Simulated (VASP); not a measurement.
# WS2 in VASP: single point with PBEsol+D3(BJ)

Aim: the single point of WS2 with PBEsol+D3(BJ).

All numbers are computed with VASP 6.6.1; they aren't measurements. Logs are shortened: lines on timing, memory, paths and dates and some standing lists are left out, and cuts for length are marked.

**1. The cell of the first run**

The cell holds a sheet with vacuum, 3 atoms: a = 3.124 Å, b = 3.124 Å, c = 30.080 Å, α = 90.00°, β = 90.00°, γ = 120.00°.

**2. Single point, PBEsol+D3(BJ)**

File INCAR:

```
PREC = Accurate
ENCUT = 400
EDIFF = 1E-6
ISMEAR = 0
SIGMA = 0.03
LREAL = F
LASPH = T
NELM = 120
ALGO = Normal
ISIF = 2
LWAVE = F
LCHARG = F
LDIPOL = T
IDIPOL = 3
DIPOL = 0.5 0.5 0.285
GGA = PS
IVDW = 12
NBANDS = 20
GGA_COMPAT = F
NELMDL = -8
```

File KPOINTS:

```
Automatic mesh
0
Gamma
  12 12 1
```

File POSCAR:

```
WS2
1.0
    3.1238468005      0.0000000000      0.0000000000
   -1.5619234002      2.7053306867      0.0000000000
    0.0000000000      0.0000000000     30.0800000023
S W
2 1
Direct
    0.6666666667      0.3333333333      0.2326289338
    0.6666666667      0.3333333333      0.3371848960
    0.3333333333      0.6666666667      0.2849069149
```

Potentials or basis: VASP PAW PBE potentials, release 64 (S, W_sv).

Launch:

```console
$ cat potpaw_PBE.64/S/POTCAR potpaw_PBE.64/W_sv/POTCAR > POTCAR
$ mpirun -np 1 vasp_std > vasp.out
```

OUTCAR:

```text
PREC = Accurate
   ENCUT = 400
   EDIFF = 1E-6
   ISMEAR = 0
   LREAL = F
   LASPH = T
   NELM = 120
   ISIF = 2
   GGA = PS
   IVDW = 12
   NELMDL = -8
 IVDW          = 12

 ion  position               nearest neighbor table
   1  0.667  0.333  0.233-   3 2.39   3 2.39   3 2.39
   2  0.667  0.333  0.337-   3 2.39   3 2.39   3 2.39
   3  0.333  0.667  0.285-   1 2.39   2 2.39   1 2.39   2 2.39   1 2.39   2 2.39

  LATTYP: Found a hexagonal cell.
 ALAT       =     3.1238468005
 C/A-ratio  =     9.6291533879

  Lattice vectors:

 A1 = (   3.1238468005,   0.0000000000,   0.0000000000)
 A2 = (  -1.5619234002,   2.7053306867,   0.0000000000)
 A3 = (   0.0000000000,   0.0000000000,  30.0800000023)

Analysis of symmetry for initial positions (statically):
=====================================================================
 Subroutine PRICEL returns:
 Original cell was already a primitive cell.

 Routine SETGRP: Setting up the symmetry group for a
 hexagonal supercell.

 Subroutine GETGRP returns: Found 12 space group operations
 (whereof  6 operations were pure point group operations)
 out of a pool of 24 trial point group operations.

The static configuration has the point symmetry C_3v.
 The point group associated with its full space group is D_3h.

Analysis of symmetry for dynamics (positions and initial velocities):
=====================================================================
 Subroutine PRICEL returns:
 Original cell was already a primitive cell.

 Routine SETGRP: Setting up the symmetry group for a
 hexagonal supercell.

 Subroutine GETGRP returns: Found 12 space group operations
 (whereof  6 operations were pure point group operations)
 out of a pool of 24 trial point group operations.

The dynamic configuration has the point symmetry C_3v.
 The point group associated with its full space group is D_3h.

 Subroutine INISYM returns: Found 12 space group operations
 (whereof  6 operations are pure point group operations),
 and found     1 'primitive' translations

----------------------------------------------------------------------------------------

                                     Primitive cell

  volume of cell :     254.2072

  direct lattice vectors                    reciprocal lattice vectors
     3.123846800  0.000000000  0.000000000     0.320118131  0.184820289  0.000000000
    -1.561923400  2.705330687  0.000000000     0.000000000  0.369640578  0.000000000
     0.000000000  0.000000000 30.080000002     0.000000000  0.000000000  0.033244681

  length of vectors
     3.123846800  3.123846800 30.080000002     0.369640578  0.369640578  0.033244681

  position of ions in fractional coordinates (direct lattice)
     0.666666667  0.333333333  0.232628934
     0.666666667  0.333333333  0.337184896
     0.333333333  0.666666667  0.284906915

  ion indices of the primitive-cell ions
   primitive index   ion index
                 1           1
                 2           2
                 3           3

----------------------------------------------------------------------------------------

 KPOINTS: Automatic mesh

Automatic generation of k-mesh.
 Grid dimensions read from file:
 generate k-points for:   12   12    1

 Generating k-lattice:

  Cartesian coordinates                     Fractional coordinates (reciprocal lattice)
     0.026676511  0.015401691  0.000000000     0.083333333  0.000000000  0.000000000
     0.000000000  0.030803382  0.000000000     0.000000000  0.083333333  0.000000000
     0.000000000  0.000000000  0.033244681     0.000000000  0.000000000  1.000000000

  Length of vectors
     0.030803382  0.030803382  0.033244681

  Shift w.r.t. Gamma in fractional coordinates (k-lattice)
     0.000000000  0.000000000  0.000000000

 Subroutine IBZKPT returns following result:
 ===========================================

 Found     19 irreducible k-points:

 Following reciprocal coordinates:
            Coordinates               Weight
  0.000000  0.000000  0.000000      1.000000
  0.083333  0.000000  0.000000      6.000000
  0.166667  0.000000  0.000000      6.000000
  0.250000  0.000000  0.000000      6.000000
  0.333333  0.000000  0.000000      6.000000
  0.416667 -0.000000  0.000000      6.000000
[... 11 lines left out ...]
  0.333333  0.250000  0.000000     12.000000
  0.333333  0.333333  0.000000      2.000000
   k-points           NKPTS =     19   k-points in BZ     NKDIM =     19   number of bands    NBANDS=     20
   number of dos      NEDOS =    301   number of ions     NIONS =      3
   total plane-waves  NPLWV =  78400
   dimension x,y,z NGX =    20 NGY =   20 NGZ =  196
   dimension x,y,z NGXF=    40 NGYF=   40 NGZF=  392
   ions per type =               2   1
   NGX,Y,Z   is equivalent  to a cutoff of  10.64, 10.64, 10.83 a.u.
   NGXF,Y,Z  is equivalent  to a cutoff of  21.29, 21.29, 21.67 a.u.
 SYSTEM =  unknown system
   PREC   = accura    normal or accurate (medium, high low for compatibility)
   ISTART =      0    job   : 0-new  1-cont  2-samecut
   ICHARG =      2    charge: 1-file 2-atom 10-const
   ISPIN  =      1    spin polarized calculation?
   LNONCOLLINEAR =      F non collinear calculations
   LSORBIT =      F    spin-orbit coupling
   LASPH  =      T    aspherical Exc in radial PAW
   ENCUT  =  400.0 eV  29.40 Ry    5.42 a.u.   5.09  5.09 49.05*2*pi/ulx,y,z
   NELM   =    120;   NELMIN=  2; NELMDL= -8     # of ELM steps
   EDIFF  = 0.1E-05   stopping-criterion for ELM
   LREAL  =      F    real-space projection
[... 7 lines left out ...]
   TEBEG  =    0.0;   TEEND  =   0.0 temperature during run
   PSTRESS=    0.0 pullay stress
   NELECT =      26.0000    total number of electrons
   NUPDOWN=      -1.0000    fix difference up-down
   EMIN   =  10.00;   EMAX   =-10.00  energy-range for DOS
   EFERMI =   0.00;   METHOD = LEGACY
   ISMEAR =     0;   SIGMA  =   0.03  broadening in eV -4-tet -1-fermi 0-gaus
   EFERMI_NEDOS =   21; number of points for ismear=-14 and -15
   IALGO  =     38    algorithm
   IMIX   =      4    mixing-type and parameters
     AMIX     =   0.40;   BMIX     =  1.00
     AMIX_MAG =   1.60;   BMIX_MAG =  1.00
  volume/ion in A,a.u.               =      84.74       571.83
  Fermi-wavevector in a.u.,A,eV,Ry     =   0.765602  1.446779  7.975015  0.586147
  Thomas-Fermi vector in A             =   1.865759
   LORBIT       =      0    0 simple, 1 ext, 2 COOP (PROOUT), +10 PAW based schemes
   GGA     = PS    functional components
   LHFCALC =     F    Hartree Fock is set to
   AEXX    =    0.0000 exact exchange contribution
   IVDW    =    12    specifies the selected vdW correction
   LEPSILON=     F    determine dielectric tensor
   LRPA    =     F    only Hartree local field effects (RPA)
 non-spin polarized calculation
 Gauss-broadening in eV      SIGMA  =   0.03
  energy-cutoff  :      400.00
  volume of cell :      254.21
 maximum number of plane-waves:      4653
   NGX = 11   NGY = 11   NGZ = 99

 dipolmoment           0.000000      0.000000     -0.000026 electrons x Angstroem

 number of electron      26.0000005 magnetization

 dipolmoment           0.000000      0.000000      0.000005 electrons x Angstroem

 Free energy of the ion-electron system (eV)
  ---------------------------------------------------
  ext. energy  EPLUGINS =         0.00000000
  ---------------------------------------------------
  free energy    TOTEN  =       -25.24178957 eV

  energy without entropy =      -25.24178957  energy(sigma->0) =      -25.24178957

 E-fermi :  -2.8903     XC(G=0):  -2.6364

 val. band max:       -3.0787389460   @ k =   0.3333   0.3333   0.0000
 cond. band min:      -1.0882206936   @ k =   0.1667   0.1667   0.0000
 fundamental gap:      1.9905182524
 Fermi energy:        -2.8903482101

 k-point     1 :       0.0000    0.0000    0.0000
  band No.  band energies     occupation
      1     -76.9577      2.00000
      2     -41.2547      2.00000
      3     -41.0333      2.00000
      4     -41.0333      2.00000
      5     -18.0491      2.00000
      6     -16.3553      2.00000
[... 12 lines left out ...]
     19       2.2967      0.00000
     20       2.5895      0.00000

 k-point     2 :       0.0833    0.0000    0.0000
  band No.  band energies     occupation
      1     -76.9562      2.00000
      2     -41.2496      2.00000
      3     -41.0615      2.00000
      4     -41.0398      2.00000
      5     -17.9247      2.00000
      6     -16.3086      2.00000
[... 12 lines left out ...]
     19       2.4404      0.00000
     20       2.7917      0.00000

 k-point     3 :       0.1667    0.0000    0.0000
  band No.  band energies     occupation
      1     -76.9522      2.00000
      2     -41.2356      2.00000
      3     -41.1378      2.00000
      4     -41.0575      2.00000
      5     -17.5696      2.00000
      6     -16.1758      2.00000
[... 12 lines left out ...]
     19       2.8587      0.00000
     20       3.2344      0.00000

 k-point     4 :       0.2500    0.0000    0.0000
  band No.  band energies     occupation
      1     -76.9466      2.00000
      2     -41.2405      2.00000
      3     -41.2164      2.00000
      4     -41.0816      2.00000
      5     -17.0397      2.00000
      6     -15.9797      2.00000
[... 12 lines left out ...]
     19       3.5052      0.00000
     20       3.9258      0.00000

 k-point     5 :       0.3333    0.0000    0.0000
  band No.  band energies     occupation
      1     -76.9411      2.00000
      2     -41.3415      2.00000
      3     -41.1971      2.00000
      4     -41.1055      2.00000
      5     -16.4342      2.00000
      6     -15.7626      2.00000
[... 12 lines left out ...]
     19       4.1669      0.00000
     20       4.3888      0.00000

 k-point     6 :       0.4167   -0.0000    0.0000
  band No.  band energies     occupation
      1     -76.9371      2.00000
      2     -41.4143      2.00000
      3     -41.1830      2.00000
      4     -41.1230      2.00000
      5     -15.9153      2.00000
      6     -15.5864      2.00000
[... 12 lines left out ...]
     19       4.4262      0.00000
     20       4.6516      0.00000

 k-point     7 :       0.5000    0.0000    0.0000
  band No.  band energies     occupation
      1     -76.9356      2.00000
      2     -41.4408      2.00000
      3     -41.1778      2.00000
      4     -41.1294      2.00000
      5     -15.7011      2.00000
      6     -15.5174      2.00000
[... 12 lines left out ...]
     19       4.5464      0.00000
     20       4.8792      0.00000
[... 162 lines left out ...]
 k-point    15 :       0.3333    0.1667    0.0000
  band No.  band energies     occupation
      1     -76.9356      2.00000
      2     -41.3900      2.00000
      3     -41.1824      2.00000
      4     -41.1779      2.00000
      5     -15.7289      2.00000
      6     -15.4945      2.00000
[... 12 lines left out ...]
     19       5.2633      0.00000
     20       5.4591      0.00000

 k-point    16 :       0.4167    0.1667    0.0000
  band No.  band energies     occupation
      1     -76.9343      2.00000
      2     -41.4076      2.00000
      3     -41.1935      2.00000
      4     -41.1734      2.00000
      5     -15.5397      2.00000
      6     -15.4274      2.00000
[... 12 lines left out ...]
     19       5.6611      0.00000
     20       6.2226      0.00000

 k-point    17 :       0.2500    0.2500    0.0000
  band No.  band energies     occupation
      1     -76.9356      2.00000
      2     -41.3659      2.00000
      3     -41.2073      2.00000
      4     -41.1779      2.00000
      5     -15.7379      2.00000
      6     -15.4868      2.00000
[... 12 lines left out ...]
     19       5.0623      0.00000
     20       5.4923      0.00000

 k-point    18 :       0.3333    0.2500    0.0000
  band No.  band energies     occupation
      1     -76.9335      2.00000
      2     -41.3706      2.00000
      3     -41.2484      2.00000
      4     -41.1708      2.00000
      5     -15.4463      2.00000
      6     -15.3717      2.00000
[... 12 lines left out ...]
     19       4.7961      0.00000
     20       6.1258      0.00000

 k-point    19 :       0.3333    0.3333    0.0000
  band No.  band energies     occupation
      1     -76.9328      2.00000
      2     -41.3379      2.00000
      3     -41.2983      2.00000
      4     -41.1682      2.00000
      5     -15.3400      2.00000
      6     -15.3223      2.00000
[... 12 lines left out ...]
     19       4.1870      0.00000
     20       6.3030      0.00000

------------------------ aborting loop because EDIFF is reached ----------------------------------------

 vacuum level on the upper side and lower side of the slab       (xc-potential included)        -0.007        -0.007

 Edisp (eV)   -0.75641

 E8    (eV) :    -0.5100

  FORCE on cell =-STRESS in cart. coord.  units (eV):
  Direction    XX          YY          ZZ          XY          YZ          ZX
  --------------------------------------------------------------------------------------
  -------------------------------------------------------------------------------------
  Total       0.03180     0.03180     0.03599     0.00000     0.00000     0.00000
  in kB       0.20044     0.20044     0.22682     0.00000     0.00000     0.00000
  external pressure =        0.21 kB  Pullay stress =        0.00 kB

 VOLUME and BASIS-vectors are now :
 -----------------------------------------------------------------------------
  energy-cutoff  :      400.00
  volume of cell :      254.21
      direct lattice vectors                 reciprocal lattice vectors
     3.123846800  0.000000000  0.000000000     0.320118131  0.184820289  0.000000000
    -1.561923400  2.705330687  0.000000000     0.000000000  0.369640578  0.000000000
     0.000000000  0.000000000 30.080000002     0.000000000  0.000000000  0.033244681

 POSITION                                       TOTAL-FORCE (eV/Angst)
 -----------------------------------------------------------------------------------
      1.56192      0.90178      6.99748        -0.000000      0.000000     -0.020043
      1.56192      0.90178     10.14252         0.000000      0.000000      0.020043
     -0.00000      1.80355      8.57000         0.000000     -0.000000      0.000000
 -----------------------------------------------------------------------------------
    total drift:                                0.000001     -0.000000      0.000216

  FREE ENERGIE OF THE ION-ELECTRON SYSTEM (eV)
  ---------------------------------------------------
  free  energy   TOTEN  =       -25.9981989054 eV

  energy  without entropy=      -25.9981989054  energy(sigma->0) =      -25.99819891

 vacuum level on the upper side and lower side of the slab         2.593         2.593
```

Run time: 74 s. Hardware: 1 thread of Intel Xeon 8481C, shared host; peak memory 0.28 GiB.

What came out:

- Free energy: -25.9982 eV
- Largest force: 0.020 eV/Å
- Band gap on the k mesh: 1.99 eV (least direct gap 2.04 eV)
- Dispersion energy per atom: -0.252 eV

Forces in eV/Å, atoms in the order of the input:
```
S    0.000  0.000 -0.020
S    0.000  0.000  0.020
W    0.000  0.000  0.000
```

Caveat: the PAW data sets were made with another functional, which shifts forces and pressure a little; spin-orbit coupling is left out, which moves the levels of the heavy elements.
